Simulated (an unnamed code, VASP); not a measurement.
# CdO: VASP beside the unnamed code

```xyz
2
Lattice="0.0000 2.3530 2.3530 2.3530 0.0000 2.3530 2.3530 2.3530 0.0000" Properties=species:S:1:pos:R:3 pbc="T T T"
Cd    0.0000    0.0000    0.0000
O     2.3530    2.3530    2.3530
```

Alike in both runs: task single point; functional HSE06; k mesh 6 × 6 × 6; occupations fermi-dirac, width 0.02 eV; no spin polarisation.

|  | VASP | unnamed code |
| --- | --- | --- |
| version | VASP 6.6.1 | unnamed code |
| potentials or method | VASP PAW PBE potentials, release 64 (Cd, O) | plane waves, PAW |
| plane-wave cutoff (eV) | 520 | 420 |
| valence electrons in the cell | 18 | 26 |

|  | VASP | unnamed code | unnamed code less VASP |
| --- | --- | --- | --- |
| gap on the k mesh at the Fermi level (eV) | 0.87 | 0.90 | +0.028 |
| pressure (GPa) | 1.6 | 0.0 | -1.61 |

VASP's potentials hold 18 valence electrons a cell and the unnamed code's 26, so a difference there can come from the potentials and not from the codes. The unnamed code's warnings: stress exchange threshold loose, stress scf threshold loose.

Run times:

|  | VASP | unnamed code |
| --- | --- | --- |
| wall time | not given | 19 s |
| run on | 1 core | 2 threads |
| processor | AMD EPYC 7R43 (Zen 3) | Arm Neoverse V2 |
| launch command | `mpirun -np 1 vasp_std > vasp.out` | `dft run input.yaml --threads 2 --pin off --max-ram 2211MiB --backend cpu --events-out ev --progress --plain --runs-dir out` |

Each time is that of a single run on a host shared with other jobs, which can slow it. A run may also have computed things that aren't shown. The unnamed code was a development build. These times show the scale of the cost.
